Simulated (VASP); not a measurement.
# SrTiO3 (l.bA) (Pm-3m) in VASP: a series of runs

Runs on SrTiO3 (l.bA). Level: LDA. Tasks: single point.

Everything below comes from runs of VASP 6.6.1. Logs are shortened: lines on timing, memory, paths and dates and some standing lists are left out, and cuts for length are marked.

## 1. The cell of the first run

It takes space group Pm-3m (No. 221, cubic). Conventional cell: a = 3.855 Å, b = 3.855 Å, c = 3.855 Å, α = 90.00°, β = 90.00°, γ = 90.00°. Sr (site symmetry m-3m) has 12 O at 2.73 Å and 8 Ti at 3.34 Å within 3.6 Å. Ti (site symmetry m-3m) has 6 O at 1.93 Å within 2.6 Å. O (site symmetry 4/mmm) has 2 Ti at 1.93 Å within 2.6 Å.

## 2. Single point, LDA

INCAR

```
PREC = Accurate ; ENCUT = 600
EDIFF = 1E-6 ; ISMEAR = 0
SIGMA = 0.02 ; LREAL = False
LASPH = True ; NELM = 120
ALGO = Normal ; ISIF = 2
LWAVE = False ; LCHARG = False
NBANDS = 28 ; GGA_COMPAT = False
```

KPOINTS

```
regular mesh
0
Gamma
  8 8 8
```

POSCAR

```
SrTiO3
1.0
    3.8547971428      0.0000000000      0.0000000000
    0.0000000000      3.8547971428      0.0000000000
    0.0000000000      0.0000000000      3.8547971428
Sr Ti O
1 1 3
Direct
    0.0000000000      0.0000000000      0.0000000000
    0.5000000000      0.5000000000      0.5000000000
    0.5000000000      0.5000000000      0.0000000000
    0.0000000000      0.5000000000      0.5000000000
    0.5000000000      0.0000000000      0.5000000000
```

Potentials or basis: VASP PAW LDA potentials, release 64 (Sr_sv, Ti_sv, O).

On the command line:

```bash
cat potpaw_LDA.64/Sr_sv/POTCAR potpaw_LDA.64/Ti_sv/POTCAR potpaw_LDA.64/O/POTCAR > POTCAR
mpirun -np 1 vasp_std > vasp.out
```

OUTCAR:

```text
PREC = Accurate
   ENCUT = 600
   EDIFF = 1E-6
   ISMEAR = 0
   LREAL = False
   LASPH = True
   NELM = 120
   ISIF = 2

 ion  position               nearest neighbor table
   1  0.000  0.000  0.000-   3 2.73   4 2.73   5 2.73   4 2.73   5 2.73   3 2.73   4 2.73   4 2.73
                             3 2.73   5 2.73   5 2.73   3 2.73   2 3.34   2 3.34   2 3.34   2 3.34
   2  0.500  0.500  0.500-   3 1.93   4 1.93   5 1.93   3 1.93   5 1.93   4 1.93   1 3.34   1 3.34
                             1 3.34   1 3.34   1 3.34   1 3.34   1 3.34   1 3.34
   3  0.500  0.500  0.000-   2 1.93   2 1.93   1 2.73   1 2.73   1 2.73   1 2.73
   4  0.000  0.500  0.500-   2 1.93   2 1.93   1 2.73   1 2.73   1 2.73   1 2.73
   5  0.500  0.000  0.500-   2 1.93   2 1.93   1 2.73   1 2.73   1 2.73   1 2.73

  LATTYP: Found a simple cubic cell.
 ALAT       =     3.8547971428

  Lattice vectors:

 A1 = (   3.8547971428,   0.0000000000,   0.0000000000)
 A2 = (   0.0000000000,   3.8547971428,   0.0000000000)
 A3 = (   0.0000000000,   0.0000000000,   3.8547971428)

Analysis of symmetry for initial positions (statically):
=====================================================================
 Subroutine PRICEL returns:
 Original cell was already a primitive cell.

 Routine SETGRP: Setting up the symmetry group for a
 simple cubic supercell.

 Subroutine GETGRP returns: Found 48 space group operations
 (whereof 48 operations were pure point group operations)
 out of a pool of 48 trial point group operations.

The static configuration has the point symmetry O_h .

Analysis of symmetry for dynamics (positions and initial velocities):
=====================================================================
 Subroutine PRICEL returns:
 Original cell was already a primitive cell.

 Routine SETGRP: Setting up the symmetry group for a
 simple cubic supercell.

 Subroutine GETGRP returns: Found 48 space group operations
 (whereof 48 operations were pure point group operations)
 out of a pool of 48 trial point group operations.

The dynamic configuration has the point symmetry O_h .

 Subroutine INISYM returns: Found 48 space group operations
 (whereof 48 operations are pure point group operations),
 and found     1 'primitive' translations

----------------------------------------------------------------------------------------

                                     Primitive cell

  volume of cell :      57.2802

  direct lattice vectors                    reciprocal lattice vectors
     3.854797143  0.000000000  0.000000000     0.259417023  0.000000000  0.000000000
     0.000000000  3.854797143  0.000000000     0.000000000  0.259417023  0.000000000
     0.000000000  0.000000000  3.854797143     0.000000000  0.000000000  0.259417023

  length of vectors
     3.854797143  3.854797143  3.854797143     0.259417023  0.259417023  0.259417023

  position of ions in fractional coordinates (direct lattice)
     0.000000000  0.000000000  0.000000000
     0.500000000  0.500000000  0.500000000
     0.500000000  0.500000000  0.000000000
     0.000000000  0.500000000  0.500000000
     0.500000000  0.000000000  0.500000000

  ion indices of the primitive-cell ions
   primitive index   ion index
                 1           1
                 2           2
                 3           3
                 4           4
                 5           5

----------------------------------------------------------------------------------------

 KPOINTS: regular mesh

Automatic generation of k-mesh.
 Grid dimensions read from file:
 generate k-points for:    8    8    8

 Generating k-lattice:

  Cartesian coordinates                     Fractional coordinates (reciprocal lattice)
     0.032427128  0.000000000  0.000000000     0.125000000  0.000000000  0.000000000
     0.000000000  0.032427128  0.000000000     0.000000000  0.125000000  0.000000000
     0.000000000  0.000000000  0.032427128     0.000000000  0.000000000  0.125000000

  Length of vectors
     0.032427128  0.032427128  0.032427128

  Shift w.r.t. Gamma in fractional coordinates (k-lattice)
     0.000000000  0.000000000  0.000000000

 Subroutine IBZKPT returns following result:
 ===========================================

 Found     35 irreducible k-points:

 Following reciprocal coordinates:
            Coordinates               Weight
  0.000000  0.000000  0.000000      1.000000
  0.125000  0.000000  0.000000      6.000000
  0.250000  0.000000  0.000000      6.000000
  0.375000  0.000000  0.000000      6.000000
  0.500000  0.000000  0.000000      3.000000
  0.125000  0.125000  0.000000     12.000000
[... 16 lines left out ...]
  0.375000  0.375000  0.125000     24.000000
  0.500000  0.375000  0.125000     24.000000
 [... further k-points ...]
   k-points           NKPTS =     35   k-points in BZ     NKDIM =     35   number of bands    NBANDS=     28
   number of dos      NEDOS =    301   number of ions     NIONS =      5
   total plane-waves  NPLWV =  32768
   dimension x,y,z NGX =    32 NGY =   32 NGZ =   32
   dimension x,y,z NGXF=    64 NGYF=   64 NGZF=   64
   ions per type =               1   1   3
   NGX,Y,Z   is equivalent  to a cutoff of  13.80, 13.80, 13.80 a.u.
   NGXF,Y,Z  is equivalent  to a cutoff of  27.60, 27.60, 27.60 a.u.
 SYSTEM =  unknown system
   PREC   = accura    normal or accurate (medium, high low for compatibility)
   ISTART =      0    job   : 0-new  1-cont  2-samecut
   ICHARG =      2    charge: 1-file 2-atom 10-const
   ISPIN  =      1    spin polarized calculation?
   LNONCOLLINEAR =      F non collinear calculations
   LSORBIT =      F    spin-orbit coupling
   LASPH  =      T    aspherical Exc in radial PAW
   ENCUT  =  600.0 eV  44.10 Ry    6.64 a.u.   7.70  7.70  7.70*2*pi/ulx,y,z
   NELM   =    120;   NELMIN=  2; NELMDL= -5     # of ELM steps
   EDIFF  = 0.1E-05   stopping-criterion for ELM
   LREAL  =      F    real-space projection
   EDIFFG = 0.1E-04   stopping-criterion for IOM
   NSW    =      0    number of steps for IOM
   IBRION =     -1    ionic relax: 0-MD 1-quasi-New 2-CG
   NFREE  =      0    steps in history (QN), initial steepest desc. (CG)
   ISIF   =      2    stress and relaxation
   ISYM   =      2    0-nonsym 1-usesym 2-fastsym
   POTIM  = 0.5000    time-step for ionic-motion
   TEBEG  =    0.0;   TEEND  =   0.0 temperature during run
   PSTRESS=    0.0 pullay stress
   NELECT =      40.0000    total number of electrons
   NUPDOWN=      -1.0000    fix difference up-down
   EMIN   =  10.00;   EMAX   =-10.00  energy-range for DOS
   EFERMI =   0.00;   METHOD = LEGACY
   ISMEAR =     0;   SIGMA  =   0.02  broadening in eV -4-tet -1-fermi 0-gaus
   EFERMI_NEDOS =   21; number of points for ismear=-14 and -15
   IALGO  =     38    algorithm
   IMIX   =      4    mixing-type and parameters
     AMIX     =   0.40;   BMIX     =  1.00
     AMIX_MAG =   1.60;   BMIX_MAG =  1.00
  volume/ion in A,a.u.               =      11.46        77.31
  Fermi-wavevector in a.u.,A,eV,Ry     =   1.452424  2.744683 28.701957  2.109534
  Thomas-Fermi vector in A             =   2.569807
   LORBIT       =      0    0 simple, 1 ext, 2 COOP (PROOUT), +10 PAW based schemes
   GGA     = CA    functional components
   LHFCALC =     F    Hartree Fock is set to
   AEXX    =    0.0000 exact exchange contribution
   IVDW    =     0    specifies the selected vdW correction
   LEPSILON=     F    determine dielectric tensor
   LRPA    =     F    only Hartree local field effects (RPA)
 non-spin polarized calculation
 Gauss-broadening in eV      SIGMA  =   0.02
  energy-cutoff  :      600.00
  volume of cell :       57.28
 maximum number of plane-waves:      1936
 NGX is ok and might be reduce to    32
   NGX = 15   NGY = 15   NGZ = 15

 number of electron      39.9999998 magnetization

 Free energy of the ion-electron system (eV)
  ---------------------------------------------------
  ext. energy  EPLUGINS =         0.00000000
  ---------------------------------------------------
  free energy    TOTEN  =       -44.18352814 eV

  energy without entropy =      -44.18352814  energy(sigma->0) =      -44.18352814

 E-fermi :   4.3579     XC(G=0): -11.9985

 val. band max:        4.2045532022   @ k =   0.5000   0.5000   0.5000
 cond. band min:       6.0207547486   @ k =   0.0000   0.0000   0.0000
 fundamental gap:      1.8162015465
 Fermi energy:         4.3578661849

 k-point     1 :       0.0000    0.0000    0.0000
  band No.  band energies     occupation
      1     -51.3643      2.00000
      2     -28.1762      2.00000
      3     -28.0448      2.00000
      4     -28.0448      2.00000
      5     -28.0448      2.00000
      6     -13.0684      2.00000
[... 20 lines left out ...]
     27       9.4728      0.00000
     28      10.5484      0.00000

 k-point     2 :       0.1250    0.0000    0.0000
  band No.  band energies     occupation
      1     -51.3639      2.00000
      2     -28.1935      2.00000
      3     -28.0443      2.00000
      4     -28.0443      2.00000
      5     -28.0359      2.00000
      6     -13.0824      2.00000
[... 20 lines left out ...]
     27       9.7631      0.00000
     28      10.9298      0.00000

 k-point     3 :       0.2500    0.0000    0.0000
  band No.  band energies     occupation
      1     -51.3632      2.00000
      2     -28.2312      2.00000
      3     -28.0429      2.00000
      4     -28.0429      2.00000
      5     -28.0181      2.00000
      6     -13.1758      2.00000
[... 20 lines left out ...]
     27      10.5048      0.00000
     28      11.9568      0.00000

 k-point     4 :       0.3750    0.0000    0.0000
  band No.  band energies     occupation
      1     -51.3625      2.00000
      2     -28.2660      2.00000
      3     -28.0415      2.00000
      4     -28.0415      2.00000
      5     -28.0029      2.00000
      6     -13.3111      2.00000
[... 578 lines left out ...]
     27      12.4199      0.00000
     28      12.7679      0.00000

 k-point    23 :       0.3750    0.3750    0.1250
  band No.  band energies     occupation
      1     -51.3605      2.00000
      2     -28.1867      2.00000
      3     -28.1169      2.00000
      4     -28.0587      2.00000
      5     -28.0474      2.00000
      6     -12.6558      2.00000
[... 20 lines left out ...]
     27      12.5214      0.00000
     28      12.9727      0.00000

 k-point    24 :       0.5000    0.3750    0.1250
  band No.  band energies     occupation
      1     -51.3602      2.00000
      2     -28.1756      2.00000
      3     -28.1164      2.00000
      4     -28.0750      2.00000
      5     -28.0508      2.00000
      6     -12.5591      2.00000
[... 20 lines left out ...]
     27      12.7521      0.00000
     28      13.0931      0.00000

 [... further k-points ...]

------------------------ aborting loop because EDIFF is reached ----------------------------------------

  FORCE on cell =-STRESS in cart. coord.  units (eV):
  Direction    XX          YY          ZZ          XY          YZ          ZX
  --------------------------------------------------------------------------------------
  -------------------------------------------------------------------------------------
  Total        0.2810556      0.2810556      0.2810556      0.0000000      0.0000000     -0.0000000
  in kB        7.8613714      7.8613714      7.8613714      0.0000000      0.0000000     -0.0000000
  external PRESSURE =       7.8613714 kB  Pullay stress =       0.0000000 kB

 VOLUME and BASIS-vectors are now :
 -----------------------------------------------------------------------------
  energy-cutoff  :      600.00
  volume of cell :       57.28
      direct lattice vectors                 reciprocal lattice vectors
     3.854797143  0.000000000  0.000000000     0.259417023  0.000000000  0.000000000
     0.000000000  3.854797143  0.000000000     0.000000000  0.259417023  0.000000000
     0.000000000  0.000000000  3.854797143     0.000000000  0.000000000  0.259417023

 POSITION                                       TOTAL-FORCE (eV/Angst)
 -----------------------------------------------------------------------------------
      0.00000      0.00000      0.00000         0.000000      0.000000      0.000000
      1.92740      1.92740      1.92740         0.000000      0.000000      0.000000
      1.92740      1.92740      0.00000         0.000000      0.000000      0.000000
      0.00000      1.92740      1.92740         0.000000      0.000000      0.000000
      1.92740      0.00000      1.92740         0.000000      0.000000      0.000000
 -----------------------------------------------------------------------------------
    total drift:                                0.000000     -0.000000     -0.000000

  FREE ENERGIE OF THE ION-ELECTRON SYSTEM (eV)
  ---------------------------------------------------
  free  energy   TOTEN  =       -44.1835281444 eV

  energy  without entropy=      -44.1835281444  energy(sigma->0) =      -44.18352814
```

Run time: 38 s. Hardware: 1 thread of Intel Xeon Platinum 8375C at 2.90GHz (Ice Lake), shared host; peak memory 0.2 GiB.

What came out:

```yaml
Free_energy: -44.1835 eV
Pressure: 0.8 GPa
Band_gap_on_the_k_mesh: 1.82 eV, indirect (least direct gap 2.15 eV)
```

A k mesh can miss the band edges. LDA gaps usually lie below the measured ones, often by a third to a half.

## 3. Single point, LDA

INCAR

```
SYSTEM = SrTiO3
  PREC = Accurate
  ENCUT = 600
  EDIFF = 1E-6
  ISMEAR = 0
  SIGMA = 0.02
  LREAL = .False.
  LASPH = .True.
  NELM = 120
  ALGO = Normal
  ISIF = 2
  LWAVE = .False.
  LCHARG = .False.
  GGA = CA
  NBANDS = 28
  GGA_COMPAT = .False.
```

KPOINTS

```
regular mesh
0
Gamma
  8 8 8
  0 0 0
```

POSCAR is that of step 2.

Potentials or basis: VASP PAW LDA potentials, release 64 (Sr_sv, Ti_sv, O).

On the command line:

```bash
cat potpaw_LDA.64/Sr_sv/POTCAR potpaw_LDA.64/Ti_sv/POTCAR potpaw_LDA.64/O/POTCAR > POTCAR
mpirun -np 1 vasp_std > vasp.out
```

Wall time 39 s (1 thread of Intel Xeon Platinum 8375C at 2.90GHz (Ice Lake), shared host); peak memory 0.2 GiB.

It converged, with:

| Property | Result |
| --- | --- |
| Free energy | -44.1835 eV |
| Pressure | 0.8 GPa |
| Band gap on the k mesh | 1.82 eV, indirect (least direct gap 2.15 eV) |

Levels at points of the mesh, in eV from the valence-band top:
| k point | band 18 | band 19 | band 20 | band 21 | band 22 | band 23 |
| --- | --- | --- | --- | --- | --- | --- |
| (0.00, 0.00, 0.00) | -0.33 | -0.33 | -0.33 | 1.82 | 1.82 | 1.82 |
| (0.50, 0.00, 0.00) | -2.17 | -0.73 | -0.73 | 2.01 | 3.94 | 3.94 |
| (0.50, 0.50, 0.00) | -1.62 | -1.62 | -0.10 | 3.95 | 3.95 | 4.41 |
| (0.50, 0.50, 0.50) | 0.00 | 0.00 | 0.00 | 4.68 | 4.68 | 4.68 |

A k mesh can miss the band edges. A hybrid or GW would open this gap; LDA tends to underestimate it.
